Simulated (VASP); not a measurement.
Crystal: NiO.

```
Ni O
1.0
     0.00000    2.09932    2.09932
     2.09932    0.00000    2.09932
     4.19864    4.19864    0.00000
Ni O
2 2
Direct
  0.00000 0.00000 0.00000
  0.00000 0.00000 0.50000
  0.50000 0.50000 0.25000
  0.50000 0.50000 0.75000
```

Base run:

| Quantity | Value |
| --- | --- |
| Program | VASP 6.6.1 |
| Functional | PBE |
| Potentials or basis | VASP PAW PBE potentials, release 64 (Ni, O) |
| Cutoff | 520 eV |
| k mesh | 8 × 8 × 4 |
| Occupations | fermi-dirac, width 0.05 eV |
| Spin | collinear spin |
| Starting moments | [2.0, 0.0, 0.0, 0.0] μB |
| Hubbard terms | Ni d U = 6.9 eV |

Its results: pressure -6.3 GPa; net moment 1.89 μB per cell; site moments Ni +1.77, +0.07; O +0.03 μB.

Problem. The run is repeated on the same cell with these changes: spin from collinear spin to collinear spin, ferromagnetic start; moments at the start from [2.0, 0.0, 0.0, 0.0] to [2.0, 2.0, 0.0, 0.0]. What comes out?

Solution. Pressure -1.0 GPa; net moment 4.00 μB per cell; site moments Ni +1.85; O +0.15 μB.

Caveats: the cell stands under tension (at least some runs).

Cost: of two timed runs behind this (PBE+U single point; inputs of 4 atoms), the shorter took 93 s of wall time and the longer 2.7 min, on one MPI rank of Intel Xeon Platinum 8488C (Sapphire Rapids). Launch command: `mpirun -np 1 vasp_std > vasp.out`. The hosts were shared with other jobs.
